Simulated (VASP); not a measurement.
GaP, 2 atoms in the cell. Symmetry: F-43m, No. 216, cubic system. Conventional cell: a = 5.376 Å, b = 5.376 Å, c = 5.376 Å, α = 90.00°, β = 90.00°, γ = 90.00°. Within 3.1 Å of Ga (site symmetry -43m) lie 4 P at 2.33 Å. P (site symmetry -43m) has 4 Ga at 2.33 Å within 3.1 Å. 

| Quantity | Value |
| --- | --- |
| Program | VASP 6.6.1 |
| Task | single point |
| Functional | PBE |
| Potentials or basis | VASP PAW PBE potentials, release 64 (Ga_d, P) |
| Cutoff | 500 eV |
| k mesh | 10 × 10 × 10 |
| Occupations | gaussian, width 0.01 eV |
| Spin | no spin polarisation |
| Dipole correction | no |
| Further INCAR settings | ALGO = Normal; EDIFF = 1e-06; NBANDS = 16 |

Potentials or basis: VASP PAW PBE potentials, release 64 (Ga_d, P).

Launch:

```console
$ cat potpaw_PBE.64/Ga_d/POTCAR potpaw_PBE.64/P/POTCAR > POTCAR
$ mpirun -np 1 vasp_std > vasp.out
```

Hardware: 1 thread of Intel(R) Xeon(R) Processor (Emerald Rapids), on a shared host.

How long does it take, and how much memory?

It took 18 s on 1 thread of Intel(R) Xeon(R) Processor (Emerald Rapids), with other jobs on the host, peak memory 0.17 GiB. Counts: scf iterations 12, k points 47.
